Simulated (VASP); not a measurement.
Here is a VASP 6.6.1 calculation.

The input INCAR:

```
  PREC = Accurate
  ENCUT = 520
  EDIFF = 1E-6
  ISMEAR = -1
  SIGMA = 0.05
  LREAL = F
  LASPH = T
  NELM = 100
  ALGO = Normal
  ISIF = 2
  LWAVE = F
  LCHARG = T
  GGA = PE
  LELF = T
  LVHAR = T
  NBANDS = 21
```

File KPOINTS:

```
regular mesh
0
Gamma
  11 11 11
```

The input POSCAR:

```
Mo
1.0
    0.0000000000      2.8675406481      2.8675406481
    2.8675406481      0.0000000000      2.8675406481
    2.8675406481      2.8675406481      0.0000000000
Mo
2
Direct
    0.0000000000      0.0000000000      0.0000000000
    0.2500000000      0.2500000000      0.2500000000
```

Potentials or basis: VASP PAW PBE potentials, release 64 (Mo_sv).

Run with:

```console
$ cat potpaw_PBE.64/Mo_sv/POTCAR > POTCAR
$ mpirun -np 1 vasp_std > vasp.out
```

**Question.** Predict the band gap on the k mesh.

**Answer.** Zero (bands 14 and 15 overlap by 0.47 eV).

**Question.** Estimate the pressure.

**Answer.** -2.2 GPa.

Cost: the PBE single point behind this (2 atoms in its input) took 72 s of wall time on one MPI rank of Intel Xeon 8259CL. The host was shared with other jobs, which can slow a run.
